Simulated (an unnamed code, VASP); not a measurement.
# Cu3Sn2 in VASP and in the unnamed code

```
Cu Sn
1.0
     4.26535    2.46260    1.91895
    -4.26535    2.46260    1.91895
     0.00000   -4.92520    1.91895
Cu Sn
3 2
Direct
  0.00000 0.50000 0.00000
  0.00000 0.00000 0.50000
  0.50000 0.00000 0.00000
  0.74322 0.74322 0.74322
  0.25678 0.25678 0.25678
```

Change from the starting cell: species swapped into the Br2Cl3 type (R-3m, No. 166).

Alike in both runs: functional PBE; k mesh 6 × 6 × 6; occupations gaussian, width 0.1 eV; no spin polarisation.

The unnamed code relaxed the structure, and its values are those at the end. VASP's run is a single point on that final structure, the one shown.

|  | VASP | unnamed code |
| --- | --- | --- |
| version | VASP 6.6.1 | unnamed code |
| potentials or method | VASP PAW PBE potentials, release 64 (Cu, Sn_d) | scalar-relativistic, plane waves, PAW |
| plane-wave cutoff (eV) | 520 | 420 |
| valence electrons in the cell | 61 | 85 |

|  | VASP | unnamed code | unnamed code less VASP |
| --- | --- | --- | --- |
| gap on the k mesh at the Fermi level (eV) | none | none | - |
| pressure (GPa) | 0.1 | 0.1 | -0.07 |
| rms of the force components (eV/Å) | 0.014 | 0.011 | -0.0031 |

A gap of «none» marks a metal or a gap that the smearing closes. With one functional, cell and mesh, what is left measures potentials, basis and numerics. VASP's potentials hold 61 valence electrons a cell and the unnamed code's 85, so a difference there can come from the potentials and not from the codes.

How long it took:

- unnamed code: 66 s of wall time on 1 thread of an Arm Neoverse V1, started by `dft run input.yaml --threads 1 --pin off --max-ram 2560MiB --backend cpu --events-out ev --progress --plain --runs-dir out`.

Each time is that of a single run on a host shared with other jobs, which can slow it. The unnamed code's time covers its whole relaxation, of 5 steps. The unnamed code was a development build. These times show the scale of the cost.
